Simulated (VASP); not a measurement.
The system is Yb.

```
Yb
1.0
     0.00000    2.60966    2.60966
     2.60966    0.00000    2.60966
     2.60966    2.60966    0.00000
Yb
1
Direct
  0.00000 0.00000 0.00000
```

Base run:

```yaml
Program: VASP 6.6.1
Functional: r2SCAN
Potentials_or_basis: VASP PAW PBE potentials, release 64 (Yb)
Cutoff: 520 eV
k_mesh: 10 × 10 × 10
Occupations: gaussian, width 0.03 eV
Spin: no spin polarisation
```

Its results: pressure -0.5 GPa.

After a change of settings the same cell gave: pressure 1.0 GPa. Which change was it?
A. occupations from gaussian, width 0.03 eV to fermi-dirac, width 0.6 eV
B. occupations from gaussian, width 0.03 eV to gaussian, width 0.2 eV; further incar settings from ALGO = Normal; EDIFF = 1e-06; NBANDS = 18 to ALGO = Normal; EDIFF = 1e-07; NBANDS = 18
C. occupations from gaussian, width 0.03 eV to gaussian, width 0.3 eV

C.

Caveats: the PAW data sets were made with another functional, which shifts forces and pressure a little; so wide a smearing shifts energies and pressures (at least some runs).

Run times: 12 timed runs behind this (r2SCAN single point) took 83 s to 3.2 min of wall time each (median 2.1 min), on one MPI rank of Intel Xeon 6975P-C (Granite Rapids). Launch command: `mpirun -np 1 vasp_std > vasp.out`. The hosts were shared, so the times are rough.
